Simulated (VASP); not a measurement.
Input of a VASP 6.6.1 run:

The input INCAR:

```
ALGO = Normal ; EDIFF = 1E-6
ENCUT = 520 ; GGA = CA
ISIF = 2 ; ISMEAR = 0
LASPH = T ; LCHARG = F
LREAL = F ; LWAVE = F
NBANDS = 28 ; NELM = 100
PREC = Accurate ; SIGMA = 0.05
```

File KPOINTS:

```
k-points
0
Gamma
  6 6 4
```

Contents of POSCAR:

```
SnSe
1.0
    4.1898989384      0.0000000000      0.0000000000
    0.0000000000      4.1898989384      0.0000000000
    0.0000000000      0.0000000000     10.6502342162
Sn Se
2 2
Direct
    0.5000000000      0.0000000000      0.3781633345
    0.0000000000      0.5000000000      0.6218366655
    0.5000000000      0.0000000000      0.6217782147
    0.0000000000      0.5000000000      0.3782217853
```

Potentials or basis: VASP PAW LDA potentials, release 64 (Sn_d, Se).

Command:

```sh
$ cat potpaw_LDA.64/Sn_d/POTCAR potpaw_LDA.64/Se/POTCAR > POTCAR
$ mpirun -np 1 vasp_std > vasp.out
```

Estimate the band gap on the k mesh.

1.36 eV.

Estimate the largest force.

0.535 eV/Å.

Forces on the atoms (eV/Å):
```
Sn   0.000  0.000 -0.535
Sn   0.000  0.000  0.535
Se   0.000  0.000  0.508
Se   0.000  0.000 -0.508
```

Caveat: the cell differs from its parent crystal (strain +0.000 along x and y, -0.030 along z); there is no dipole correction, which matters where the two faces differ; spin-orbit coupling is left out, which moves the levels of the heavy elements.

Time and hardware: the LDA single point behind this (4 atoms in its input) needed 55 s of wall time on one MPI rank of Intel Xeon 6975P-C (Granite Rapids). The host was shared with other jobs, which can slow a run.
